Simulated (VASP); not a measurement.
# InP (F-43m) in VASP: single point with PBE

Aim: the single point of InP with PBE.

All numbers are computed with VASP 6.6.1; they aren't measurements. Logs are shortened: lines on timing, memory, paths and dates and some standing lists are left out, and cuts for length are marked.

## (1) The cell of the first run

It takes space group F-43m (No. 216, cubic). The conventional cell has a = 5.960 Å, b = 5.960 Å, c = 5.960 Å, α = 90.00°, β = 90.00°, γ = 90.00°. Within 3.4 Å of In (site symmetry -43m) lie 4 P at 2.58 Å. P (site symmetry -43m) has 4 In at 2.58 Å within 3.4 Å.

## (2) Single point, PBE

INCAR

```
SYSTEM = InP
PREC     = Accurate       ! precision mode
ENCUT    = 500            ! plane-wave cutoff, eV
EDIFF    = 1E-6           ! SCF threshold, eV
ISMEAR   = -5             ! smearing method
SIGMA    = 0.01           ! smearing width, eV
LREAL    = .False.        ! projectors in reciprocal space
LASPH    = .True.         ! aspherical terms in the spheres
NELM     = 120            ! most SCF steps
ALGO     = Normal         ! electronic algorithm
ISIF     = 2              ! what is computed and relaxed
LWAVE    = .False.        ! write WAVECAR
LCHARG   = .True.         ! write CHGCAR
GGA      = PE             ! functional
LELF     = .True.         ! ELF
LVHAR    = .True.       
NBANDS   = 36             ! bands
GGA_COMPAT= .False.
```

KPOINTS

```
Automatic mesh
0
Gamma
  10 10 10
  0 0 0
```

POSCAR

```
InP
1.0
    0.0000000000      2.9801768960     -2.9801768960
    5.9603537920      0.0000000000      0.0000000000
   -2.9801768960     -5.9603537920     -2.9801768960
In P
3 3
Direct
    0.0000000000      0.0000000000      0.0000000000
    0.3333333333      0.3333333333      0.6666666667
    0.6666666667      0.6666666667      0.3333333333
    0.8333333333      0.5833333333      0.6666666667
    0.1666666667      0.9166666667      0.3333333333
    0.5000000000      0.2500000000      0.0000000000
```

Potentials or basis: VASP PAW PBE potentials, release 64 (In_d, P).

Launch:

```bash
> cat potpaw_PBE.64/In_d/POTCAR potpaw_PBE.64/P/POTCAR > POTCAR
> mpirun -np 1 vasp_std > vasp.out
```

OUTCAR:

```text
SYSTEM = InP
   PREC = Accurate
   ENCUT = 500
   EDIFF = 1E-6
   ISMEAR = -5
   LREAL = .False.
   LASPH = .True.
   NELM = 120
   ISIF = 2
   GGA = PE

 ion  position               nearest neighbor table
   1  0.000  0.000  0.000-   5 2.58   4 2.58   6 2.58   6 2.58
   2  0.333  0.333  0.667-   6 2.58   5 2.58   4 2.58   4 2.58
   3  0.667  0.667  0.333-   5 2.58   6 2.58   5 2.58   4 2.58
   4  0.833  0.583  0.667-   1 2.58   2 2.58   2 2.58   3 2.58
   5  0.167  0.917  0.333-   1 2.58   2 2.58   3 2.58   3 2.58
   6  0.500  0.250  0.000-   2 2.58   1 2.58   3 2.58   1 2.58

  LATTYP: Found a body centered orthorhombic cell.
 ALAT       =     4.2146065846
 B/A-ratio  =     1.4142135624
 C/A-ratio  =     3.0000000000

  Lattice vectors:

 A1 = (   2.9801768960,   5.9603537920,   2.9801768960)
 A2 = (  -2.9801768960,   2.9801768960,   5.9603537920)
 A3 = (   2.9801768960,  -5.9603537920,  -2.9801768960)

Analysis of symmetry for initial positions (statically):
=====================================================================
 Subroutine PRICEL returns following result:

  LATTYP: Found a face centered cubic cell.
 ALAT       =     5.9603537911

  Lattice vectors:

 A1 = (  -0.0000000009,   2.9801768951,  -2.9801768960)
 A2 = (   2.9801768957,   2.9801768957,   0.0000000000)
 A3 = (   2.9801768954,  -0.0000000006,  -2.9801768960)

   3 primitive cells build up your supercell.

 Routine SETGRP: Setting up the symmetry group for a
 body centered orthorhombic supercell.

 Subroutine GETGRP returns: Found  4 space group operations
 (whereof  4 operations were pure point group operations)
 out of a pool of  8 trial point group operations.

The static configuration has the point symmetry C_2v.

Analysis of symmetry for dynamics (positions and initial velocities):
=====================================================================
 Subroutine PRICEL returns following result:

  LATTYP: Found a face centered cubic cell.
 ALAT       =     5.9603537911

  Lattice vectors:

 A1 = (  -0.0000000009,   2.9801768951,  -2.9801768960)
 A2 = (   2.9801768957,   2.9801768957,   0.0000000000)
 A3 = (   2.9801768954,  -0.0000000006,  -2.9801768960)

   3 primitive cells build up your supercell.

 Routine SETGRP: Setting up the symmetry group for a
 body centered orthorhombic supercell.

 Subroutine GETGRP returns: Found  4 space group operations
 (whereof  4 operations were pure point group operations)
 out of a pool of  8 trial point group operations.

The dynamic configuration has the point symmetry C_2v.

 Subroutine INISYM returns: Found  4 space group operations
 (whereof  4 operations are pure point group operations),
 and found     3 'primitive' translations

----------------------------------------------------------------------------------------

                                     Primitive cell

  volume of cell :      52.9366

  direct lattice vectors                    reciprocal lattice vectors
    -0.000000001  2.980176895 -2.980176896    -0.167775276  0.167775276 -0.167775276
     2.980176896  2.980176896  0.000000000     0.167775276  0.167775276  0.167775276
     2.980176895 -0.000000001 -2.980176896     0.167775276 -0.167775276 -0.167775276

  length of vectors
     4.214606584  4.214606584  4.214606584     0.290595302  0.290595302  0.290595302

  position of ions in fractional coordinates (direct lattice)
     0.000000000  0.000000000  0.000000000
     0.250000000  0.250000000  0.250000000

  ion indices of the primitive-cell ions
   primitive index   ion index
                 1           1
                 2           5

----------------------------------------------------------------------------------------

 KPOINTS: Automatic mesh

Automatic generation of k-mesh.
 Grid dimensions read from file:
 generate k-points for:   10   10   10

 Generating k-lattice:

  Cartesian coordinates                     Fractional coordinates (reciprocal lattice)
     0.000000000  0.011185018 -0.022370037     0.100000000  0.000000000  0.000000000
     0.016777528 -0.005592509 -0.005592509     0.000000000  0.100000000  0.000000000
     0.000000000 -0.011185018 -0.011185018     0.000000000  0.000000000  0.100000000

  Length of vectors
     0.025010461  0.018548255  0.015818005

  Shift w.r.t. Gamma in fractional coordinates (k-lattice)
     0.000000000  0.000000000  0.000000000

 TETIRR: Found   2512 inequivalent tetrahedra from     6000

 Subroutine IBZKPT returns following result:
 ===========================================

 Found    171 irreducible k-points:

 Following reciprocal coordinates:
            Coordinates               Weight
  0.000000  0.000000  0.000000      1.000000
  0.100000  0.000000  0.000000      4.000000
  0.200000  0.000000  0.000000      4.000000
  0.300000  0.000000  0.000000      4.000000
  0.400000  0.000000  0.000000      4.000000
  0.500000  0.000000  0.000000      2.000000
[... 16 lines left out ...]
 -0.400000  0.200000  0.000000      8.000000
 -0.300000  0.200000  0.000000      8.000000
 [... further k-points ...]
   k-points           NKPTS =    171   k-points in BZ     NKDIM =    171   number of bands    NBANDS=     36
   number of dos      NEDOS =    301   number of ions     NIONS =      6
   total plane-waves  NPLWV =  82944
   dimension x,y,z NGX =    32 NGY =   48 NGZ =   54
   dimension x,y,z NGXF=    64 NGYF=   96 NGZF=  108
   ions per type =               3   3
   NGX,Y,Z   is equivalent  to a cutoff of  12.62, 13.39, 12.30 a.u.
   NGXF,Y,Z  is equivalent  to a cutoff of  25.24, 26.78, 24.60 a.u.
 SYSTEM =  InP
   PREC   = accura    normal or accurate (medium, high low for compatibility)
   ISTART =      0    job   : 0-new  1-cont  2-samecut
   ICHARG =      2    charge: 1-file 2-atom 10-const
   ISPIN  =      1    spin polarized calculation?
   LNONCOLLINEAR =      F non collinear calculations
   LSORBIT =      F    spin-orbit coupling
   LASPH  =      T    aspherical Exc in radial PAW
   ENCUT  =  500.0 eV  36.75 Ry    6.06 a.u.   7.68 10.87 13.31*2*pi/ulx,y,z
   NELM   =    120;   NELMIN=  2; NELMDL= -5     # of ELM steps
   EDIFF  = 0.1E-05   stopping-criterion for ELM
   LREAL  =      F    real-space projection
   EDIFFG = 0.1E-04   stopping-criterion for IOM
   NSW    =      0    number of steps for IOM
   IBRION =     -1    ionic relax: 0-MD 1-quasi-New 2-CG
   NFREE  =      0    steps in history (QN), initial steepest desc. (CG)
   ISIF   =      2    stress and relaxation
   ISYM   =      2    0-nonsym 1-usesym 2-fastsym
   POTIM  = 0.5000    time-step for ionic-motion
   TEBEG  =    0.0;   TEEND  =   0.0 temperature during run
   PSTRESS=    0.0 pullay stress
   NELECT =      54.0000    total number of electrons
   NUPDOWN=      -1.0000    fix difference up-down
   EMIN   =  10.00;   EMAX   =-10.00  energy-range for DOS
   EFERMI =   0.00;   METHOD = LEGACY
   ISMEAR =    -5;   SIGMA  =   0.01  broadening in eV -4-tet -1-fermi 0-gaus
   EFERMI_NEDOS =   21; number of points for ismear=-14 and -15
   IALGO  =     38    algorithm
   IMIX   =      4    mixing-type and parameters
     AMIX     =   0.40;   BMIX     =  1.00
     AMIX_MAG =   1.60;   BMIX_MAG =  1.00
  volume/ion in A,a.u.               =      26.47       178.62
  Fermi-wavevector in a.u.,A,eV,Ry     =   1.142651  2.159297 17.764466  1.305651
  Thomas-Fermi vector in A             =   2.279348
   LORBIT       =      0    0 simple, 1 ext, 2 COOP (PROOUT), +10 PAW based schemes
   GGA     = PE    functional components
   LHFCALC =     F    Hartree Fock is set to
   AEXX    =    0.0000 exact exchange contribution
   IVDW    =     0    specifies the selected vdW correction
   LEPSILON=     F    determine dielectric tensor
   LRPA    =     F    only Hartree local field effects (RPA)
 non-spin polarized calculation
 Fermi weights with tetrahedron method with Bloechl corrections
  energy-cutoff  :      500.00
  volume of cell :      158.81
 maximum number of plane-waves:      4070
   NGX = 15   NGY = 21   NGZ = 27

 number of electron      54.0000014 magnetization

 Free energy of the ion-electron system (eV)
  ---------------------------------------------------
  ext. energy  EPLUGINS =         0.00000000
  ---------------------------------------------------
  free energy    TOTEN  =       -25.22564881 eV

  energy without entropy =      -25.22564881  energy(sigma->0) =      -25.22564881

 E-fermi :   4.7127     XC(G=0):  -9.0614

 val. band max:        4.6516673713   @ k =   0.0000   0.0000   0.0000
 cond. band min:       5.0887458666   @ k =   0.0000   0.0000   0.0000
 fundamental gap:      0.4370784952
 Fermi energy:         4.7126870209

 k-point     1 :       0.0000    0.0000    0.0000
  band No.  band energies     occupation
      1      -9.5603      2.00000
      2      -9.5603      2.00000
      3      -9.4417      2.00000
      4      -9.4417      2.00000
      5      -9.4417      2.00000
      6      -9.3903      2.00000
[... 28 lines left out ...]
     35       9.5929      0.00000
     36      11.3390      0.00000

 k-point     2 :       0.1000    0.0000    0.0000
  band No.  band energies     occupation
      1      -9.5650      2.00000
      2      -9.5573      2.00000
      3      -9.4505      2.00000
      4      -9.4384      2.00000
      5      -9.4373      2.00000
      6      -9.3959      2.00000
[... 28 lines left out ...]
     35       9.4954      0.00000
     36      10.1411      0.00000

 k-point     3 :       0.2000    0.0000    0.0000
  band No.  band energies     occupation
      1      -9.5677      2.00000
      2      -9.5630      2.00000
      3      -9.4735      2.00000
      4      -9.4290      2.00000
      5      -9.4259      2.00000
      6      -9.3925      2.00000
[... 28 lines left out ...]
     35       9.6101      0.00000
     36       9.8059      0.00000
[... 742 lines left out ...]
 k-point    23 :      -0.4000    0.2000    0.0000
  band No.  band energies     occupation
      1      -9.5804      2.00000
      2      -9.5663      2.00000
      3      -9.5228      2.00000
      4      -9.4109      2.00000
      5      -9.4067      2.00000
      6      -9.3874      2.00000
[... 28 lines left out ...]
     35      10.4787      0.00000
     36      10.8188      0.00000

 k-point    24 :      -0.3000    0.2000    0.0000
  band No.  band energies     occupation
      1      -9.5689      2.00000
      2      -9.5650      2.00000
      3      -9.4995      2.00000
      4      -9.4202      2.00000
      5      -9.4172      2.00000
      6      -9.3904      2.00000
[... 28 lines left out ...]
     35      10.0451      0.00000
     36      10.7034      0.00000

 [... further k-points ...]

------------------------ aborting loop because EDIFF is reached ----------------------------------------

  FORCE on cell =-STRESS in cart. coord.  units (eV):
  Direction    XX          YY          ZZ          XY          YZ          ZX
  --------------------------------------------------------------------------------------
  -------------------------------------------------------------------------------------
  Total       -0.0669500     -0.0632846     -0.0632846      0.0000000     -0.0004173     -0.0000000
  in kB       -0.6754351     -0.6384562     -0.6384562      0.0000000     -0.0042095     -0.0000000
  external PRESSURE =      -0.6507825 kB  Pullay stress =       0.0000000 kB

 VOLUME and BASIS-vectors are now :
 -----------------------------------------------------------------------------
  energy-cutoff  :      500.00
  volume of cell :      158.81
      direct lattice vectors                 reciprocal lattice vectors
     0.000000000  2.980176896 -2.980176896     0.000000000  0.111850184 -0.223700367
     5.960353792  0.000000000  0.000000000     0.167775276 -0.055925092 -0.055925092
    -2.980176896 -5.960353792 -2.980176896     0.000000000 -0.111850184 -0.111850184

 POSITION                                       TOTAL-FORCE (eV/Angst)
 -----------------------------------------------------------------------------------
      0.00000      0.00000      0.00000         0.000237      0.000000     -0.000000
     -0.00000     -2.98018     -2.98018         0.000237      0.000000      0.000000
      2.98018      0.00000     -2.98018         0.000237     -0.000000     -0.000000
      1.49009     -1.49009     -4.47027        -0.000237     -0.000000      0.000000
      4.47027     -1.49009     -1.49009        -0.000237     -0.000000      0.000000
      1.49009      1.49009     -1.49009        -0.000237     -0.000000      0.000000
 -----------------------------------------------------------------------------------
    total drift:                                0.000006     -0.000002     -0.000002

  FREE ENERGIE OF THE ION-ELECTRON SYSTEM (eV)
  ---------------------------------------------------
  free  energy   TOTEN  =       -25.2256488090 eV

  energy  without entropy=      -25.2256488090  energy(sigma->0) =      -25.22564881
```

It took 7.2 min on 1 thread of Intel Xeon 6975P-C (Granite Rapids), shared host; peak memory 0.78 GiB.

Results:

* Free energy: -25.2256 eV
* Pressure: -0.1 GPa
* Band gap on the k mesh: 0.44 eV

Caveat: spin-orbit coupling is left out, which moves the levels of the heavy elements. A k mesh can miss the band edges.
